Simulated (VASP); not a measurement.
Here is a VASP 6.6.1 calculation.

Contents of INCAR:

```
PREC = Accurate
ENCUT = 500
EDIFF = 1E-6
ISMEAR = 1
SIGMA = 0.05
LREAL = F
LASPH = T
NELM = 120
ALGO = Normal
ISIF = 2
LWAVE = F
LCHARG = T
LELF = T
LVHAR = T
NBANDS = 29
GGA_COMPAT = F
```

The input KPOINTS:

```
Automatic mesh
0
Gamma
  7 7 4
```

POSCAR

```
TeRh
1.0
    3.9900000000      0.0000000000      0.0000000000
   -1.9950000000      3.4554400000      0.0000000000
    0.0000000000      0.0000000000      5.6600000000
Te Rh
2 2
Direct
    0.3333333333      0.6666666667      0.2500000000
    0.6666666667      0.3333333333      0.7500000000
    0.0000000000      0.0000000000      0.0000000000
    0.0000000000      0.0000000000      0.5000000000
```

Potentials or basis: VASP PAW LDA potentials, release 64 (Te, Rh_pv).

Command:

```console
$ cat potpaw_LDA.64/Te/POTCAR potpaw_LDA.64/Rh_pv/POTCAR > POTCAR
$ mpirun -np 1 vasp_std > vasp.out
```

Problem. What does it give for the pressure?

Solution. -2.9 GPa.

Problem. Estimate the band gap on the k mesh.

Solution. Zero (bands 21 and 22 overlap by 2.56 eV).

Stress tensor (GPa, compression positive):
```
-2.49  0.00  0.00
 0.00 -2.49  0.00
 0.00  0.00 -3.81
```

Caveat: spin-orbit coupling is left out, which moves the levels of the heavy elements.

Run time: the LDA single point behind this (4 atoms in its input) took 85 s of wall time on one MPI rank of Intel Xeon 8481C. The host was shared, so the time is rough.
